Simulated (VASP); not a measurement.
# I (Fmmm) in VASP: single point with PBEsol

Aim: the single point of I with PBEsol.

Everything below comes from runs of VASP 6.6.1. Logs are shortened: lines on timing, memory, paths and dates and some standing lists are left out, and cuts for length are marked.

**1. The cell of the first run**

It takes space group Fmmm (No. 69, orthorhombic). The conventional cell has a = 4.423 Å, b = 4.598 Å, c = 7.977 Å, α = 90.00°, β = 90.00°, γ = 90.00°. Within 4.2 Å of I (site symmetry mmm) lie 4 I at 3.19 Å.

**2. Single point, PBEsol**

The input, INCAR:

```
  PREC = Accurate
  ENCUT = 500
  EDIFF = 1E-6
  ISMEAR = -1
  SIGMA = 0.1
  LREAL = False
  LASPH = True
  NELM = 120
  ALGO = Normal
  ISIF = 2
  LWAVE = False
  LCHARG = True
  GGA = PS
  LELF = True
  LVHAR = True
  NBANDS = 10
  GGA_COMPAT = False
```

The input, KPOINTS:

```
regular mesh
0
Gamma
  8 8 8
```

The input, POSCAR:

```
I
1.0
    0.0000000000      2.2989007034      3.9883307371
    2.2114554495      0.0000000000      3.9883307371
    2.2114554495      2.2989007034      0.0000000000
I
1
Direct
    0.0000000000      0.0000000000      0.0000000000
```

Potentials or basis: VASP PAW PBE potentials, release 64 (I).

Run with:

```console
cat potpaw_PBE.64/I/POTCAR > POTCAR
mpirun -np 1 vasp_std > vasp.out
```

OUTCAR:

```text
PREC = Accurate
   ENCUT = 500
   EDIFF = 1E-6
   ISMEAR = -1
   LREAL = False
   LASPH = True
   NELM = 120
   ISIF = 2
   GGA = PS

 ion  position               nearest neighbor table
   1  0.000  0.000  0.000-

  LATTYP: Found a face centered orthorhombic cell.
 ALAT       =     4.4229108990
 B/A-ratio  =     1.0395419469
 C/A-ratio  =     1.8034868114

  Lattice vectors:

 A1 = (   0.0000000000,   2.2989007034,   3.9883307371)
 A2 = (   2.2114554495,   0.0000000000,   3.9883307371)
 A3 = (   2.2114554495,   2.2989007034,   0.0000000000)

Analysis of symmetry for initial positions (statically):
=====================================================================
 Subroutine PRICEL returns:
 Original cell was already a primitive cell.

 Routine SETGRP: Setting up the symmetry group for a
 face centered orthorhombic supercell.

 Subroutine GETGRP returns: Found  8 space group operations
 (whereof  8 operations were pure point group operations)
 out of a pool of  8 trial point group operations.

The static configuration has the point symmetry D_2h.

Analysis of symmetry for dynamics (positions and initial velocities):
=====================================================================
 Subroutine PRICEL returns:
 Original cell was already a primitive cell.

 Routine SETGRP: Setting up the symmetry group for a
 face centered orthorhombic supercell.

 Subroutine GETGRP returns: Found  8 space group operations
 (whereof  8 operations were pure point group operations)
 out of a pool of  8 trial point group operations.

The dynamic configuration has the point symmetry D_2h.

 Subroutine INISYM returns: Found  8 space group operations
 (whereof  8 operations are pure point group operations),
 and found     1 'primitive' translations

----------------------------------------------------------------------------------------

                                     Primitive cell

  volume of cell :      40.5527

  direct lattice vectors                    reciprocal lattice vectors
     0.000000000  2.298900703  3.988330737    -0.226095443  0.217495257  0.125365731
     2.211455449  0.000000000  3.988330737     0.226095443 -0.217495257  0.125365731
     2.211455449  2.298900703  0.000000000     0.226095443  0.217495257 -0.125365731

  length of vectors
     4.603447242  4.560407578  3.189902765     0.337845975  0.337845975  0.337845975

[... 81 lines left out ...]
   NSW    =      0    number of steps for IOM
   IBRION =     -1    ionic relax: 0-MD 1-quasi-New 2-CG
   NFREE  =      0    steps in history (QN), initial steepest desc. (CG)
   ISIF   =      2    stress and relaxation
   ISYM   =      2    0-nonsym 1-usesym 2-fastsym
   POTIM  = 0.5000    time-step for ionic-motion
   TEBEG  =    0.0;   TEEND  =   0.0 temperature during run
   PSTRESS=    0.0 pullay stress
   NELECT =       7.0000    total number of electrons
   NUPDOWN=      -1.0000    fix difference up-down
   EMIN   =  10.00;   EMAX   =-10.00  energy-range for DOS
   EFERMI =   0.00;   METHOD = LEGACY
   ISMEAR =    -1;   SIGMA  =   0.10  broadening in eV -4-tet -1-fermi 0-gaus
   EFERMI_NEDOS =   21; number of points for ismear=-14 and -15
   IALGO  =     38    algorithm
   IMIX   =      4    mixing-type and parameters
     AMIX     =   0.40;   BMIX     =  1.00
     AMIX_MAG =   1.60;   BMIX_MAG =  1.00
  volume/ion in A,a.u.               =      40.55       273.66
  Fermi-wavevector in a.u.,A,eV,Ry     =   0.911523  1.722529 11.304731  0.830874
  Thomas-Fermi vector in A             =   2.035812
   LORBIT       =      0    0 simple, 1 ext, 2 COOP (PROOUT), +10 PAW based schemes
   GGA     = PS    functional components
   LHFCALC =     F    Hartree Fock is set to
   AEXX    =    0.0000 exact exchange contribution
   IVDW    =     0    specifies the selected vdW correction
   LEPSILON=     F    determine dielectric tensor
   LRPA    =     F    only Hartree local field effects (RPA)
 non-spin polarized calculation
  energy-cutoff  :      500.00
  volume of cell :       40.55
 maximum number of plane-waves:      1055
 NGX is ok and might be reduce to    36

 number of electron       7.0000000 magnetization

 Free energy of the ion-electron system (eV)
  ---------------------------------------------------
  ext. energy  EPLUGINS =         0.00000000
  ---------------------------------------------------
  free energy    TOTEN  =        -1.64904512 eV

  energy without entropy =       -1.62851156  energy(sigma->0) =       -1.63877834

 E-fermi :   3.4315     XC(G=0):  -8.4110

 val. band max:        3.4034523859   @ k =  -0.1250   0.1250   0.1250
 cond. band min:       3.4425190678   @ k =  -0.3750   0.3750   0.1250
 fundamental gap:      0.0390666818
 Fermi energy:         3.4314996103

 k-point     1 :       0.0000    0.0000    0.0000
  band No.  band energies     occupation
      1     -10.6120      2.00000
      2       1.2687      2.00000
      3       4.3233      0.00027
      4       4.4756      0.00006
      5       7.6109      0.00000
      6      10.8012      0.00000
      7      11.5545      0.00000
      8      15.7678      0.00000
      9      15.8071      0.00000
     10      15.9225      0.00000
[... 287 lines left out ...]
 k-point    24 :       0.3750   -0.0000    0.1250
  band No.  band energies     occupation
      1      -9.2525      2.00000
      2      -1.0264      2.00000
      3       1.8546      2.00000
      4       3.9712      0.00902
      5       8.7546      0.00000
      6      10.9851      0.00000
      7      12.6895      0.00000
      8      14.1548      0.00000
      9      15.2925      0.00000
     10      18.7999      0.00000

 [... further k-points ...]

------------------------ aborting loop because EDIFF is reached ----------------------------------------

  FORCE on cell =-STRESS in cart. coord.  units (eV):
  Direction    XX          YY          ZZ          XY          YZ          ZX
  --------------------------------------------------------------------------------------
  -------------------------------------------------------------------------------------
  Total       -0.1272772     -0.1292096     -0.1216776      0.0000000      0.0000000      0.0000000
  in kB       -5.0285373     -5.1048829     -4.8073057      0.0000000      0.0000000      0.0000000
  external PRESSURE =      -4.9802420 kB  Pullay stress =       0.0000000 kB

 VOLUME and BASIS-vectors are now :
 -----------------------------------------------------------------------------
  energy-cutoff  :      500.00
  volume of cell :       40.55
      direct lattice vectors                 reciprocal lattice vectors
     0.000000000  2.298900703  3.988330737    -0.226095443  0.217495257  0.125365731
     2.211455449  0.000000000  3.988330737     0.226095443 -0.217495257  0.125365731
     2.211455449  2.298900703  0.000000000     0.226095443  0.217495257 -0.125365731

 POSITION                                       TOTAL-FORCE (eV/Angst)
 -----------------------------------------------------------------------------------
      0.00000      0.00000      0.00000         0.000000      0.000000      0.000000
 -----------------------------------------------------------------------------------
    total drift:                                0.000000      0.000000      0.000000

  FREE ENERGIE OF THE ION-ELECTRON SYSTEM (eV)
  ---------------------------------------------------
  free  energy   TOTEN  =        -1.6490451159 eV

  energy  without entropy=       -1.6285115575  energy(sigma->0) =       -1.63877834
```

OSZICAR:

```text
N       E                     dE             d eps       ncg     rms          rms(c)
DAV:   1     0.197760983954E+02    0.19776E+02   -0.22837E+03  1900   0.467E+02
DAV:   2    -0.800680849123E+00   -0.20577E+02   -0.19771E+02  2412   0.812E+01
DAV:   3    -0.167105519749E+01   -0.87037E+00   -0.86276E+00  2388   0.170E+01
DAV:   4    -0.167933959184E+01   -0.82844E-02   -0.82838E-02  2350   0.202E+00
DAV:   5    -0.167946346800E+01   -0.12388E-03   -0.12388E-03  2440   0.228E-01    0.562E+00
DAV:   6    -0.165772899910E+01    0.21734E-01   -0.17024E-02  2098   0.617E-01    0.346E+00
DAV:   7    -0.164914753879E+01    0.85815E-02   -0.35014E-02  2106   0.902E-01    0.115E-01
DAV:   8    -0.164904132847E+01    0.10621E-03   -0.17289E-03  2106   0.250E-01    0.306E-02
DAV:   9    -0.164904422351E+01   -0.28950E-05   -0.23200E-05  2500   0.352E-02    0.145E-02
DAV:  10    -0.164904511590E+01   -0.89239E-06   -0.23046E-06  2198   0.892E-03
   1 F= -.16490451E+01 E0= -.16387783E+01  d E =-.205336E-01
```

Run time: 18 s. Hardware: 1 thread of Intel Xeon 8481C, shared host; peak memory 0.2 GiB.

Results:

| Item | Value |
| --- | --- |
| Free energy | -1.6490 eV |
| Pressure | -0.5 GPa |
| Band gap on the k mesh | zero (an odd number of electrons rules out a gap without spin polarisation) |

Caveat: the PAW data sets were made with another functional, which shifts forces and pressure a little; spin-orbit coupling is left out, which moves the levels of the heavy elements; an odd number of electrons without spin polarisation forces a metal; a magnetic or distorted state may lie lower.

The gap in the log of VASP goes by the Fermi energy; the results here count the filled bands.